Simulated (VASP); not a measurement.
Set up this calculation in VASP 6.6.1, as the native input.

- Task: single point
- Functional: PBE
- Dispersion: D3(BJ)
- Potentials or basis: VASP PAW PBE potentials, release 64 (N, H, C)
- Cutoff: 520 eV
- k mesh: 1 × 1 × 1
- Occupations: fermi-dirac, width 0.02 eV
- Spin: no spin polarisation
- Dipole correction: no
- Further INCAR settings: LREAL = Auto; ALGO = Normal; EDIFF = 1e-06; NBANDS = 62

The structure of H15C4N lies in POSCAR:

```
H15C4N
1.0
    7.6403210000      0.0000000000      0.0000000000
    0.0000000000      7.6403210000      0.0000000000
    0.0000000000      0.0000000000      7.6403210000
N H C
2 30 8
Direct
    0.7261082355      0.2728812049      0.7276919386
    0.6437949400      0.8412735538      0.6201571897
    0.6834791365      0.3922479173      0.7644574096
    0.6112832170      0.2063656750      0.7197210693
    0.7927153846      0.2200169338      0.8229366279
    0.7730696132      0.8591000300      0.6101968752
    0.6187043712      0.7435027926      0.5379878673
    0.5870957516      0.9447770585      0.5568090660
    0.1636842222      0.3031417135      0.6943425545
    0.2707216097      0.1093802211      0.5847398296
    0.3378784740      0.3235466154      0.5448593063
    0.1206232042      0.2130800525      0.2913228384
   -0.0285590095      0.1717074453      0.4707262954
    0.0341216030      0.3969859382      0.4103230741
    0.8282767177      0.8312608855      0.2624366175
    0.8293237941      0.8849759061      0.0535317822
    0.6748931099      0.7185300199      0.1311070569
    0.9734145987      0.5853288101     -0.0122115288
    1.0674551501      0.6579566487      0.1987874593
    0.8811279003      0.5109994724      0.1784610882
    0.4426253818      0.5222555440      0.2672400806
    0.4333849324      0.3072514885      0.3027490599
    0.6205236665      0.3802458038      0.1967718372
    0.4280448426      0.2508140692     -0.0584923068
    0.2407621355      0.3654427608      0.0373544515
    0.4328483057      0.4796133566     -0.0538197283
    0.1348110897      0.6342665446      0.7347989698
    0.2310766786      0.5938232176      0.5349775225
    0.3342529718      0.7443273653      0.6880077421
    0.1868376996      0.9177493982      0.4579519630
   -0.0100388452      0.8011967036      0.4596011084
    0.0579949455      0.9316624262      0.6471586730
    0.2184070538      0.2479084321      0.5702247327
    0.0828368337      0.2536019102      0.4295892803
    0.8074529853      0.7719440060      0.1352560972
    0.9447508815      0.6279055553      0.1228482416
    0.4782390688      0.3972215304      0.1987743709
    0.3860832549      0.3662149797      0.0219886049
    0.2084990932      0.6966853880      0.6271202480
    0.1024956936      0.8436818296      0.5409458582
```

The input as run:

INCAR

```
SYSTEM = H15C4N
PREC = Accurate
ENCUT = 520
EDIFF = 1E-6
ISMEAR = -1
SIGMA = 0.02
LREAL = Auto
LASPH = .True.
NELM = 120
ALGO = Normal
ISIF = 2
LWAVE = .False.
LCHARG = .False.
GGA = PE
IVDW = 12
NBANDS = 62
GGA_COMPAT = .False.
```

KPOINTS

```
Automatic mesh
0
Gamma
  1 1 1
  0 0 0
```

Potentials or basis: VASP PAW PBE potentials, release 64 (N, H, C).

Command:

```bash
$ cat potpaw_PBE.64/N/POTCAR potpaw_PBE.64/H/POTCAR potpaw_PBE.64/C/POTCAR > POTCAR
$ mpirun -np 1 vasp_gam > vasp.out
```

It gave:

```json
{
 "Pressure": "0.1 GPa",
 "Largest force": "2.452 eV/Å",
 "Band gap on the k mesh": "4.70 eV",
 "Dispersion energy per atom": "-0.033 eV"
}
```

Caveat: the k points lie up to 0.82 Å⁻¹ apart; the atoms stand as in a frame of molecular dynamics.

Wall time 100 s on 1 thread of Intel Xeon 8481C, on a shared host, peak memory 0.49 GiB.
